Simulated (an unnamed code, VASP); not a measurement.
CdS in VASP and in the unnamed code

```xyz
2
Lattice="0.0000 2.9930 2.9217 2.9930 0.0000 2.9217 2.9930 2.9930 0.0000" Properties=species:S:1:pos:R:3 pbc="T T T"
Cd    0.0000    0.0000    0.0000
S     1.4965    1.4965    1.4608
```

Alike in both runs: task single point; functional PBE; k mesh 8 × 8 × 8; no spin polarisation.

|  | VASP | unnamed code |
| --- | --- | --- |
| version | VASP 6.6.1 | unnamed code |
| potentials or method | VASP PAW PBE potentials, release 64 (Cd, S) | scalar-relativistic, plane waves, PAW |
| plane-wave cutoff (eV) | 500 | 420 |
| occupations | gaussian, width 0.01 eV | fixed |
| valence electrons in the cell | 18 | 26 |

```tsv
	VASP	unnamed code	unnamed code less VASP
gap on the k mesh at the Fermi level (eV)	0.98	0.98	-0.003
least direct gap on the mesh (eV)	0.98	0.98	-0.003
```

VASP's potentials hold 18 valence electrons a cell and the unnamed code's 26, so a difference there can come from the potentials and not from the codes.

Time and hardware:

|  | VASP | unnamed code |
| --- | --- | --- |
| wall time | not given | 1.8 s |
| run on | 1 core | 4 threads |
| processor | AMD EPYC 7R13 | Arm Neoverse V2 |
| launch command | `mpirun -np 1 vasp_std > vasp.out` | `dft run input.yaml --threads 4 --pin off --max-ram 10240MiB --backend cpu --events-out ev --progress --plain --runs-dir out` |

Each time is that of a single run on a host shared with other jobs, which can slow it. A time includes anything else that the run computed. The unnamed code was a development build.
